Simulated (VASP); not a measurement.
# SiSn2: single point with PBE

The system is SiSn2.

```xyz
3
Lattice="3.3592 0.0000 0.0000 -1.6796 2.9092 0.0000 0.0000 0.0000 7.6610" Properties=species:S:1:pos:R:3 pbc="T T T"
Si    0.0000    0.0000    0.0000
Sn    0.0000    1.9395    5.4987
Sn    1.6796    0.9697    2.1623
```

The cell was generated, and may not be a known phase.

- Program: VASP 6.6.1
- Task: single point
- Functional: PBE
- Potentials or basis: VASP PAW PBE potentials, release 64 (Si, Sn_d)
- Cutoff: 500 eV
- k mesh: 7 × 7 × 3
- Occupations: gaussian, width 0.2 eV
- Spin: no spin polarisation
- Dipole correction: no
- Further INCAR settings: ALGO = Normal; EDIFF = 1e-06; NBANDS = 23

```json
{
  "Pressure": "0.4 GPa",
  "Largest force": "0.012 eV/Å",
  "Band gap on the k mesh": "zero (bands 16 and 17 overlap by 5.30 eV)"
}
```

Forces on the atoms (eV/Å):
```
Si   0.000  0.000  0.000
Sn   0.000  0.000 -0.012
Sn   0.000  0.000  0.012
```

Levels at points of the mesh, in eV from the Fermi level:
| k point | band 14 | band 15 | band 16 | band 17 | band 18 | band 19 |
| --- | --- | --- | --- | --- | --- | --- |
| (0.00, 0.00, 0.00) | -1.16 | 0.72 | 3.74 | 3.74 | 5.90 | 5.90 |

Run time: 15 s on 1 thread of Intel Xeon 8481C, on a shared host, peak memory 0.19 GiB.

Caveat: spin-orbit coupling is left out, which moves the levels of the heavy elements.
